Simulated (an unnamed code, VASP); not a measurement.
## RbCl in VASP and in the unnamed code

```
Rb Cl
1.0
     0.00000    3.28650    3.28650
     3.28650    0.00000    3.28650
     3.28650    3.28650    0.00000
Rb Cl
1 1
Direct
  0.00000 0.00000 0.00000
  0.50000 0.50000 0.50000
```

Change from the starting cell: volume scaled by 0.98, PAW files.

Alike in both runs: task electric field gradients; functional PBEsol; k mesh 8 × 8 × 8; occupations fermi-dirac, width 0.02 eV; no spin polarisation.

```csv
,VASP,unnamed code
version,VASP 6.6.1,unnamed code
potentials or method,"VASP PAW PBE potentials, release 64 (Rb_sv, Cl)","PAW with the unnamed code's default frozen-core files, scalar-relativistic"
plane-wave cutoff (eV),400,420
valence electrons in the cell,16,16
```

```csv
,VASP,unnamed code,unnamed code less VASP
gap on the k mesh at the Fermi level (eV),4.85,4.86,+0.004
pressure (GPa),-0.2,-0.2,-0.02
```

VASP's potentials were made for PBE, not for PBEsol. With one functional, cell and mesh, what is left measures potentials, basis and numerics.

How long it took:

- unnamed code: 1.6 s of wall time on 1 thread of an Intel Xeon Platinum 8581C (Emerald Rapids), started by `dft run input.yaml --threads 1 --pin off --max-ram 2048MiB --backend cpu --events-out ev --progress --plain --runs-dir out`.

Each run was timed once on a shared host, so it is rough. A time includes anything else that the run computed. The unnamed code was a development build. These times show the scale of the cost.
